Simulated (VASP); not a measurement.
Wanted: the native input for a VASP 6.6.1 run.

- Task: relaxation of volume and atoms at fixed shape
- Functional: PBEsol
- Potentials or basis: VASP PAW PBE potentials, release 64 (K_sv)
- Cutoff: 500 eV
- k mesh: 6 × 6 × 6
- Occupations: fermi-dirac, width 0.1 eV
- Spin: no spin polarisation
- Dipole correction: no
- Further INCAR settings: ALGO = Normal; EDIFF = 1e-07; IBRION = 2; EDIFFG = -0.01; NSW = 60; ISIF = 8

The structure of K lies in POSCAR:

```
K
1.0
   -2.6125000000      2.6125000000      2.6125000000
    2.6125000000     -2.6125000000      2.6125000000
    2.6125000000      2.6125000000     -2.6125000000
K
1
Direct
    0.0000000000      0.0000000000      0.0000000000
```

One way to write it, as run:

INCAR

```
PREC = Accurate
ENCUT = 500
EDIFF = 1E-7
ISMEAR = -1
SIGMA = 0.1
LREAL = False
LASPH = True
NELM = 120
ALGO = Normal
ISIF = 8
LWAVE = False
LCHARG = False
GGA = PS
IBRION = 2
NSW = 60
EDIFFG = -0.01
GGA_COMPAT = False
NELMIN = 4
```

KPOINTS

```
regular mesh
0
Gamma
  6 6 6
```

Potentials or basis: VASP PAW PBE potentials, release 64 (K_sv).

Run with:

```bash
$ cat potpaw_PBE.64/K_sv/POTCAR > POTCAR
$ mpirun -np 1 vasp_std > vasp.out
```

Results of the run:

The pressure after relaxing is 0.0 GPa and the band gap on the k mesh is zero (an odd number of electrons rules out a gap without spin polarisation).

Caveat: the PAW data sets were made with another functional, which shifts forces and pressure a little.

It took 9.2 s on 1 thread of Intel(R) Xeon(R) Processor (Emerald Rapids) (shared host), peak memory 0.19 GiB.
